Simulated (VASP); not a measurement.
# TaNi3 (Fmmm) in VASP: notebook

The runs below take TaNi3 through single point, with LDA+U.

All numbers are computed with VASP 6.6.1; they aren't measurements. Logs are shortened: lines on timing, memory, paths and dates and some standing lists are left out, and cuts for length are marked.

### Step 1. The cell of the first run

It takes space group Fmmm (No. 69, orthorhombic). Conventional cell: a = 5.093 Å, b = 5.102 Å, c = 7.409 Å, α = 90.00°, β = 90.00°, γ = 90.00°. Ta (site symmetry mmm) has 12 Ni at 2.55 to 2.58 Å within 3.4 Å. Ni (site symmetry mmm) has 4 Ta at 2.55 Å and 8 Ni at 2.58 Å within 3.4 Å. Within 3.4 Å of Ni (site symmetry 222) lie 8 Ni at 2.55 to 2.58 Å and 4 Ta at 2.58 Å.

### Step 2. Single point, LDA+U, collinear spin, ferromagnetic start

Contents of INCAR:

```
SYSTEM = TaNi3
  ALGO = Normal
  EDIFF = 1E-6
  ENCUT = 520
  GGA = CA
  ISIF = 2
  ISMEAR = -1
  ISPIN = 2
  LASPH = .TRUE.
  LCHARG = .FALSE.
  LDAU = .TRUE.
  LDAUJ = 0 0
  LDAUL = 2 2
  LDAUPRINT = 1
  LDAUTYPE = 2
  LDAUU = 4 4
  LMAXMIX = 4
  LORBIT = 11
  LREAL = .FALSE.
  LWAVE = .FALSE.
  MAGMOM = 0.6 1.5 1.5 1.5
  NBANDS = 32
  NELM = 150
  PREC = Accurate
  SIGMA = 0.05
```

Contents of KPOINTS:

```
k-points
0
G
  8 8 8
  0 0 0
```

Contents of POSCAR:

```
TaNi3
1.0
    0.0000000000      2.5511481569      3.7045443348
    2.5463897099      0.0000000000      3.7045443348
    2.5463897099      2.5511481569      0.0000000000
Ta Ni
1 3
Direct
    0.0000000000      0.0000000000      0.0000000000
    0.5000000000      0.5000000000      0.5000000000
    0.2500000000      0.2500000000      0.2500000000
    0.7500000000      0.7500000000      0.7500000000
```

Potentials or basis: VASP PAW LDA potentials, release 64 (Ta_pv, Ni).

On the command line:

```sh
$ cat potpaw_LDA.64/Ta_pv/POTCAR potpaw_LDA.64/Ni/POTCAR > POTCAR
$ mpirun -np 1 vasp_std > vasp.out
```

OUTCAR:

```text
SYSTEM = TaNi3
   EDIFF = 1E-6
   ENCUT = 520
   GGA = CA
   ISIF = 2
   ISMEAR = -1
   ISPIN = 2
   LASPH = .TRUE.
   LORBIT = 11
   LREAL = .FALSE.
   NELM = 150
   PREC = Accurate

 ion  position               nearest neighbor table
   1  0.000  0.000  0.000-   2 2.55   2 2.55   2 2.55   2 2.55   3 2.58   4 2.58   4 2.58   3 2.58
                             3 2.58   4 2.58   4 2.58   3 2.58
   2  0.500  0.500  0.500-   1 2.55   1 2.55   1 2.55   1 2.55   4 2.58   3 2.58   3 2.58   3 2.58
                             4 2.58   4 2.58   3 2.58   4 2.58
   3  0.250  0.250  0.250-   4 2.55   4 2.55   4 2.55   4 2.55   2 2.58   1 2.58   1 2.58   2 2.58
                             1 2.58   2 2.58   2 2.58   1 2.58
   4  0.750  0.750  0.750-   3 2.55   3 2.55   3 2.55   3 2.55   1 2.58   2 2.58   2 2.58   1 2.58
                             1 2.58   2 2.58   1 2.58   2 2.58

  LATTYP: Found a face centered orthorhombic cell.
 ALAT       =     5.0927794198
 B/A-ratio  =     1.0018687034
 C/A-ratio  =     1.4548222216

  Lattice vectors:

 A1 = (   0.0000000000,   2.5511481569,   3.7045443348)
 A2 = (   2.5463897099,   0.0000000000,   3.7045443348)
 A3 = (   2.5463897099,   2.5511481569,   0.0000000000)

Analysis of symmetry for initial positions (statically):
=====================================================================
 Subroutine PRICEL returns:
 Original cell was already a primitive cell.

 Routine SETGRP: Setting up the symmetry group for a
 face centered orthorhombic supercell.

 Subroutine GETGRP returns: Found  8 space group operations
 (whereof  8 operations were pure point group operations)
 out of a pool of  8 trial point group operations.

The static configuration has the point symmetry D_2h.

Analysis of symmetry for dynamics (positions and initial velocities):
=====================================================================
 Subroutine PRICEL returns:
 Original cell was already a primitive cell.

 Routine SETGRP: Setting up the symmetry group for a
 face centered orthorhombic supercell.

 Subroutine GETGRP returns: Found  8 space group operations
 (whereof  8 operations were pure point group operations)
 out of a pool of  8 trial point group operations.

The dynamic configuration has the point symmetry D_2h.

Analysis of structural, dynamic, and magnetic symmetry:
=====================================================================
 Subroutine PRICEL returns:
 Original cell was already a primitive cell.

 Routine SETGRP: Setting up the symmetry group for a
 face centered orthorhombic supercell.

 Subroutine GETGRP returns: Found  8 space group operations
 (whereof  8 operations were pure point group operations)
 out of a pool of  8 trial point group operations.

The overall configuration has the point symmetry D_2h.

 Subroutine INISYM returns: Found  8 space group operations
 (whereof  8 operations are pure point group operations),
 and found     1 'primitive' translations

----------------------------------------------------------------------------------------

                                     Primitive cell

  volume of cell :      48.1311

  direct lattice vectors                    reciprocal lattice vectors
     0.000000000  2.551148157  3.704544335    -0.196356433  0.195990185  0.134969366
     2.546389710  0.000000000  3.704544335     0.196356433 -0.195990185  0.134969366
     2.546389710  2.551148157  0.000000000     0.196356433  0.195990185 -0.134969366

  length of vectors
     4.498000183  4.495303025  3.604505163     0.308520228  0.308520228  0.308520228
[... 75 lines left out ...]
 SYSTEM =  TaNi3
   PREC   = accura    normal or accurate (medium, high low for compatibility)
   ISTART =      0    job   : 0-new  1-cont  2-samecut
   ICHARG =      2    charge: 1-file 2-atom 10-const
   ISPIN  =      2    spin polarized calculation?
   LNONCOLLINEAR =      F non collinear calculations
   LSORBIT =      F    spin-orbit coupling
   LASPH  =      T    aspherical Exc in radial PAW
   ENCUT  =  520.0 eV  38.22 Ry    6.18 a.u.   8.36  8.36  6.70*2*pi/ulx,y,z
   NELM   =    150;   NELMIN=  2; NELMDL= -5     # of ELM steps
   EDIFF  = 0.1E-05   stopping-criterion for ELM
   LREAL  =      F    real-space projection
   EDIFFG = 0.1E-04   stopping-criterion for IOM
   NSW    =      0    number of steps for IOM
   IBRION =     -1    ionic relax: 0-MD 1-quasi-New 2-CG
   NFREE  =      0    steps in history (QN), initial steepest desc. (CG)
   ISIF   =      2    stress and relaxation
   ISYM   =      2    0-nonsym 1-usesym 2-fastsym
   POTIM  = 0.5000    time-step for ionic-motion
   TEBEG  =    0.0;   TEEND  =   0.0 temperature during run
   PSTRESS=    0.0 pullay stress
   NELECT =      41.0000    total number of electrons
   NUPDOWN=      -1.0000    fix difference up-down
   EMIN   =  10.00;   EMAX   =-10.00  energy-range for DOS
   EFERMI =   0.00;   METHOD = LEGACY
   ISMEAR =    -1;   SIGMA  =   0.05  broadening in eV -4-tet -1-fermi 0-gaus
   EFERMI_NEDOS =   21; number of points for ismear=-14 and -15
   IALGO  =     38    algorithm
   IMIX   =      4    mixing-type and parameters
     AMIX     =   0.40;   BMIX     =  1.00
     AMIX_MAG =   1.60;   BMIX_MAG =  1.00
  volume/ion in A,a.u.               =      12.03        81.20
  Fermi-wavevector in a.u.,A,eV,Ry     =   1.551890  2.932647 32.767772  2.408363
  Thomas-Fermi vector in A             =   2.656344
   LORBIT       =     11    0 simple, 1 ext, 2 COOP (PROOUT), +10 PAW based schemes
 LDA+U is selected, type is set to LDAUTYPE =  2
   angular momentum for each species LDAUL =     2    2
   U (eV)           for each species LDAUU =   4.0  4.0
   J (eV)           for each species LDAUJ =   0.0  0.0
   GGA     = CA    functional components
   LHFCALC =     F    Hartree Fock is set to
   AEXX    =    0.0000 exact exchange contribution
   IVDW    =     0    specifies the selected vdW correction
   LEPSILON=     F    determine dielectric tensor
   LRPA    =     F    only Hartree local field effects (RPA)
 spin polarized calculation
  energy-cutoff  :      520.00
  volume of cell :       48.13
 maximum number of plane-waves:      1316
 NGX is ok and might be reduce to    36

 number of electron      40.9999992 magnetization      -0.0016629

atom =   1  type =  1  l = 2

 onsite density matrix

spin component  1
[... 116 lines left out ...]
  o =  0.8193  v =  0.0000  0.0000  0.0000  0.0000  0.0000  0.0000  0.0000  0.0018  0.0000  1.0000      0.0000  0.0000  0.0000  0.0000  0.0000  0.0000  0.0000  0.0000  0.0000  0.0000
  o =  0.8194  v =  0.0000 -0.0000  0.0018 -0.0000  1.0000  0.0000  0.0000  0.0000  0.0000  0.0000      0.0000  0.0000  0.0000  0.0000  0.0000  0.0000  0.0000  0.0000  0.0000  0.0000
  o =  0.8584  v =  0.0000  0.0000  0.0000  0.0000  0.0000  0.0000 -0.0000 -1.0000  0.0000  0.0018      0.0000  0.0000  0.0000  0.0000  0.0000  0.0000  0.0000  0.0000  0.0000  0.0000
  o =  0.8585  v =  0.0000  0.0000 -1.0000 -0.0000  0.0018  0.0000  0.0000  0.0000  0.0000  0.0000      0.0000  0.0000  0.0000  0.0000  0.0000  0.0000  0.0000  0.0000  0.0000  0.0000
  o =  0.8672  v =  0.0000  0.0000  0.0000  0.0000  0.0000  0.0000 -1.0000  0.0000  0.0000  0.0000      0.0000  0.0000  0.0000  0.0000  0.0000  0.0000  0.0000  0.0000  0.0000  0.0000
  o =  0.8672  v =  0.0000 -1.0000 -0.0000  0.0000 -0.0000  0.0000  0.0000  0.0000  0.0000  0.0000      0.0000  0.0000  0.0000  0.0000  0.0000  0.0000  0.0000  0.0000  0.0000  0.0000
  o =  0.8674  v =  0.0000  0.0000  0.0000  0.0000  0.0000  0.0000  0.0000  0.0000  1.0000 -0.0000      0.0000  0.0000  0.0000  0.0000  0.0000  0.0000  0.0000  0.0000  0.0000  0.0000
  o =  0.8674  v =  0.0000  0.0000 -0.0000  1.0000  0.0000  0.0000  0.0000  0.0000  0.0000  0.0000      0.0000  0.0000  0.0000  0.0000  0.0000  0.0000  0.0000  0.0000  0.0000  0.0000
  o =  0.9027  v =  0.0000  0.0000  0.0000  0.0000  0.0000  1.0000  0.0000  0.0000  0.0000  0.0000      0.0000  0.0000  0.0000  0.0000  0.0000  0.0000  0.0000  0.0000  0.0000  0.0000
  o =  0.9028  v =  1.0000  0.0000  0.0000  0.0000  0.0000  0.0000  0.0000  0.0000  0.0000  0.0000      0.0000  0.0000  0.0000  0.0000  0.0000  0.0000  0.0000  0.0000  0.0000  0.0000

 number of electron      40.9999992 magnetization       0.0004770

 Free energy of the ion-electron system (eV)
  ---------------------------------------------------
  ext. energy  EPLUGINS =         0.00000000
  ---------------------------------------------------
  free energy    TOTEN  =       -23.19265122 eV

  energy without entropy =      -23.18310826  energy(sigma->0) =      -23.18787974

 E-fermi :   8.4829     XC(G=0): -13.5785

 val. band max:        8.4719672345   @ k =   0.1250   0.0000   0.1250
 cond. band min:       8.5366610695   @ k =  -0.1250   0.3750   0.3750
 fundamental gap:      0.0646938350
 Fermi energy:         8.4828831005

 spin component 1

 k-point     1 :       0.0000    0.0000    0.0000
  band No.  band energies     occupation
      1     -27.0685      1.00000
      2     -27.0673      1.00000
      3     -27.0332      1.00000
      4      -0.4672      1.00000
      5       3.3187      1.00000
      6       3.9731      1.00000
[... 1673 lines left out ...]
     31      19.9604      0.00000
     32      20.6625      0.00000

 [... further k-points ...]
[... 5 lines left out ...]
  --------------------------------------------------------------------------------------
  -------------------------------------------------------------------------------------
  Total       -3.8824849     -3.9974010     -3.7633034      0.0000000      0.0000000      0.0000000
  in kB     -129.2394255   -133.0647291   -125.2721343      0.0000000      0.0000000      0.0000000
  external PRESSURE =    -129.1920963 kB  Pullay stress =       0.0000000 kB

 VOLUME and BASIS-vectors are now :
 -----------------------------------------------------------------------------
  energy-cutoff  :      520.00
  volume of cell :       48.13
      direct lattice vectors                 reciprocal lattice vectors
     0.000000000  2.551148157  3.704544335    -0.196356433  0.195990185  0.134969366
     2.546389710  0.000000000  3.704544335     0.196356433 -0.195990185  0.134969366
     2.546389710  2.551148157  0.000000000     0.196356433  0.195990185 -0.134969366

 POSITION                                       TOTAL-FORCE (eV/Angst)
 -----------------------------------------------------------------------------------
      0.00000      0.00000      0.00000         0.000000      0.000000     -0.000000
      2.54639      2.55115      3.70454         0.000000      0.000000     -0.000000
      1.27319      1.27557      1.85227         0.000000     -0.000000      0.000000
      3.81958      3.82672      5.55682        -0.000000      0.000000      0.000000
 -----------------------------------------------------------------------------------
    total drift:                                0.000000      0.000000      0.000000

  FREE ENERGIE OF THE ION-ELECTRON SYSTEM (eV)
  ---------------------------------------------------
  free  energy   TOTEN  =       -23.1926512237 eV

  energy  without entropy=      -23.1831082602  energy(sigma->0) =      -23.18787974

 total charge

# of ion       s       p       d       tot
------------------------------------------
    1        0.416   6.216   2.058   8.691
    2        0.538   0.491   8.634   9.663
    3        0.511   0.520   8.598   9.629
    4        0.511   0.520   8.598   9.629
--------------------------------------------------
tot          1.977   7.746  27.888  37.612

 magnetization (x)

# of ion       s       p       d       tot
------------------------------------------
    1       -0.000  -0.000  -0.000  -0.000
    2        0.000  -0.000   0.000  -0.000
    3       -0.000  -0.000   0.000   0.000
    4       -0.000  -0.000   0.000   0.000
--------------------------------------------------
tot         -0.000  -0.000   0.000   0.000
```

Run time: 4.3 min. Hardware: 1 thread of Intel Xeon Platinum 8375C at 2.90GHz (Ice Lake), shared host; peak memory 0.32 GiB.

Results:

```yaml
Free_energy: -23.1927 eV
Pressure: -12.9 GPa
Net_moment: 0.00 μB per cell
Valence_electrons_inside_the_program's_atomic_spheres: Ta 8.69; Ni 9.66, 9.63 (each value once)
```

Eigenvalues of the final occupation matrices:
| site | spin | trace | eigenvalues |
| --- | --- | --- | --- |
| site 1 d | 1 | 1.05 | 0.17 0.18 0.21 0.24 0.24 |
| site 1 d | 2 | 1.05 | 0.17 0.18 0.21 0.24 0.24 |
| site 2 d | 1 | 4.33 | 0.85 0.86 0.86 0.87 0.89 |
| site 2 d | 2 | 4.33 | 0.85 0.86 0.86 0.87 0.89 |
| site 3 d | 1 | 4.32 | 0.82 0.86 0.87 0.87 0.90 |
| site 3 d | 2 | 4.31 | 0.82 0.86 0.87 0.87 0.90 |
| site 4 d | 1 | 4.32 | 0.82 0.86 0.87 0.87 0.90 |
| site 4 d | 2 | 4.31 | 0.82 0.86 0.87 0.87 0.90 |

Caveat: the cell stands under tension; the moments typed at the start vanished in this run; spin-orbit coupling is left out, which moves the levels of the heavy elements; the U is typed as a test and isn't derived for this compound. The state reached can hang on the start; a lower one may exist.

### Step 3. Single point, LDA+U, collinear spin, ferromagnetic start

Contents of INCAR:

```
SYSTEM = TaNi3
ALGO     = Normal         ! electronic algorithm
EDIFF    = 1E-7           ! SCF threshold, eV
ENCUT    = 520            ! plane-wave cutoff, eV
ISIF     = 2              ! what is computed and relaxed
ISMEAR   = -1             ! smearing method
ISPIN    = 2              ! spin polarisation
LASPH    = .True.         ! aspherical terms in the spheres
LCHARG   = .False.        ! write CHGCAR
LDAU     = .True.         ! DFT+U
LDAUJ    = 0 0          
LDAUL    = -1 2           ! shell
LDAUPRINT= 1            
LDAUTYPE = 2            
LDAUU    = 0 6            ! U, eV
LMAXMIX  = 4              ! l up to which the mixer works
LORBIT   = 11             ! projections on sites
LREAL    = .False.        ! projectors in reciprocal space
LWAVE    = .False.        ! write WAVECAR
MAGMOM   = 0.6 1.5 1.5 1.5 ! initial moments
NBANDS   = 32             ! bands
NELM     = 150            ! most SCF steps
PREC     = Accurate       ! precision mode
SIGMA    = 0.05           ! smearing width, eV
```

Contents of KPOINTS:

```
k-points
0
Gamma
  8 8 8
  0 0 0
```

POSCAR is that of step 2.

Potentials or basis: VASP PAW LDA potentials, release 64 (Ta_pv, Ni).

On the command line:

```sh
$ cat potpaw_LDA.64/Ta_pv/POTCAR potpaw_LDA.64/Ni/POTCAR > POTCAR
$ mpirun -np 1 vasp_std > vasp.out
```

Wall time 5.1 min (1 thread of Intel Xeon Platinum 8375C at 2.90GHz (Ice Lake), shared host); peak memory 0.32 GiB.

It converged, with:

| Item | Value |
| --- | --- |
| Free energy | -23.1924 eV |
| Pressure | -22.5 GPa |
| Net moment | 0.00 μB per cell |
| Valence electrons inside the program's atomic spheres | Ta 8.79; Ni 9.71, 9.68 (each value once) |

Stress tensor (GPa, compression positive):
```
-22.84   0.00   0.00
  0.00 -23.22   0.00
  0.00   0.00 -21.46
```

Levels at points of the mesh, in eV from the Fermi level:
Spin up:
```tsv
k point	band 17	band 18	band 19	band 20	band 21	band 22	band 23	band 24
(0.00, 0.00, 0.00)	-1.87	-1.63	-0.58	0.92	1.05	1.24	1.24	2.92
(0.50, 0.00, 0.00)	-2.03	-1.93	-1.27	-1.14	-0.83	0.32	1.82	2.29
(0.50, 0.50, 0.00)	-1.44	-1.44	-1.28	-0.58	1.49	2.35	2.84	2.84
(0.50, 0.00, 0.50)	-1.86	-1.68	-1.17	0.62	0.82	0.90	1.14	1.30
(0.00, 0.50, 0.50)	-1.87	-1.68	-1.18	0.61	0.80	0.88	1.17	1.31
```
Spin down:
```tsv
k point	band 17	band 18	band 19	band 20	band 21	band 22	band 23	band 24
(0.00, 0.00, 0.00)	-1.87	-1.63	-0.58	0.92	1.05	1.24	1.24	2.92
(0.50, 0.00, 0.00)	-2.03	-1.93	-1.27	-1.14	-0.83	0.32	1.82	2.29
(0.50, 0.50, 0.00)	-1.44	-1.44	-1.28	-0.58	1.49	2.35	2.84	2.84
(0.50, 0.00, 0.50)	-1.86	-1.68	-1.17	0.62	0.82	0.90	1.14	1.30
(0.00, 0.50, 0.50)	-1.87	-1.68	-1.18	0.61	0.80	0.88	1.17	1.31
```

Eigenvalues of the final occupation matrices:
| site | spin | trace | eigenvalues |
| --- | --- | --- | --- |
| site 2 d | 1 | 4.38 | 0.85 0.87 0.88 0.88 0.90 |
| site 2 d | 2 | 4.38 | 0.85 0.87 0.88 0.88 0.90 |
| site 3 d | 1 | 4.37 | 0.83 0.87 0.88 0.88 0.91 |
| site 3 d | 2 | 4.37 | 0.83 0.87 0.88 0.88 0.91 |
| site 4 d | 1 | 4.37 | 0.83 0.87 0.88 0.88 0.91 |
| site 4 d | 2 | 4.37 | 0.83 0.87 0.88 0.88 0.91 |

Caveat: the cell stands under tension; the moments typed at the start vanished in this run; spin-orbit coupling is left out, which moves the levels of the heavy elements; the U is typed as a test and isn't derived for this compound.
